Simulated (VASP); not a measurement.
Input of a VASP 6.6.1 run:

POSCAR

```
AlGa3N4
1.0
    4.4716853600      0.0000000000      0.0000000000
    0.0000000000      4.4716853600      0.0000000000
    0.0000000000      0.0000000000      4.4716853600
Al Ga N
1 3 4
Direct
    0.0000000000      0.0000000000      0.0000000000
    0.5000000000      0.5000000000      0.0139768331
    0.5000000000      0.0000000000      0.5000000000
    0.0000000000      0.5000000000      0.5000000000
    0.7557144200      0.7557144200      0.2442855800
    0.7557144200      0.2442855800      0.7557144200
    0.2442855800      0.7557144200      0.7557144200
    0.2442855800      0.2442855800      0.2442855800
```

File INCAR.step1:

```
PREC     = Accurate       # precision mode
ENCUT    = 520            # plane-wave cutoff, eV
ISMEAR   = 0              # smearing method
SIGMA    = 0.05           # smearing width, eV
LREAL    = False          # projectors in reciprocal space
LASPH    = True           # aspherical terms in the spheres
NELM     = 100            # most SCF steps
NBANDS   = 41             # bands
GGA      = PE             # functional
ALGO     = Normal         # electronic algorithm
EDIFF    = 1E-4           # SCF threshold, eV
LWAVE    = True           # write WAVECAR
LCHARG   = False          # write CHGCAR
```

The input INCAR.step2:

```
PREC     = Accurate       # precision mode
ENCUT    = 520            # plane-wave cutoff, eV
EDIFF    = 1E-7           # SCF threshold, eV
ISMEAR   = 0              # smearing method
SIGMA    = 0.05           # smearing width, eV
LREAL    = False          # projectors in reciprocal space
LASPH    = True           # aspherical terms in the spheres
NELM     = 100            # most SCF steps
ALGO     = Normal         # electronic algorithm
ISIF     = 2              # what is computed and relaxed
LWAVE    = False          # write WAVECAR
LCHARG   = True           # write CHGCAR
METAGGA  = R2SCAN         # meta-GGA
LMIXTAU  = True         
LELF     = True           # ELF
LVHAR    = True         
NBANDS   = 41             # bands
ISTART   = 1
```

The input KPOINTS:

```
Automatic mesh
0
Gamma
  6 6 6
```

Potentials or basis: VASP PAW PBE potentials, release 64 (Al, Ga_d, N).

The run is started by

```sh
$ cat potpaw_PBE.64/Al/POTCAR potpaw_PBE.64/Ga_d/POTCAR potpaw_PBE.64/N/POTCAR > POTCAR
$ cp INCAR.step1 INCAR
$ mpirun -np 1 vasp_std > vasp.out
$ cp INCAR.step2 INCAR
$ mpirun -np 1 vasp_std > vasp.out
```

Estimate the band gap on the k mesh.

2.75 eV.

What does it give for the pressure?

-0.1 GPa.

What does it give for the largest force?

1.125 eV/Å.

Forces on the atoms (eV/Å):
```
Al   0.000  0.000 -0.205
Ga   0.000  0.000 -1.125
Ga   0.000  0.000  0.296
Ga   0.000  0.000  0.296
N    0.163  0.163  0.192
N   -0.119  0.119  0.178
N    0.119 -0.119  0.178
N   -0.163 -0.163  0.192
```

Caveat: the cell differs from its parent crystal (atom 2 (Ga) moved +0.062 Å along Cartesian [0 0 1]); the PAW data sets were made with another functional, which shifts forces and pressure a little.

Run time: the r2SCAN single point behind this (8 atoms in its input) took 4.4 min (wall time) on one MPI rank of Intel Xeon 6975P-C (Granite Rapids). The host was shared with other jobs, which can slow a run.
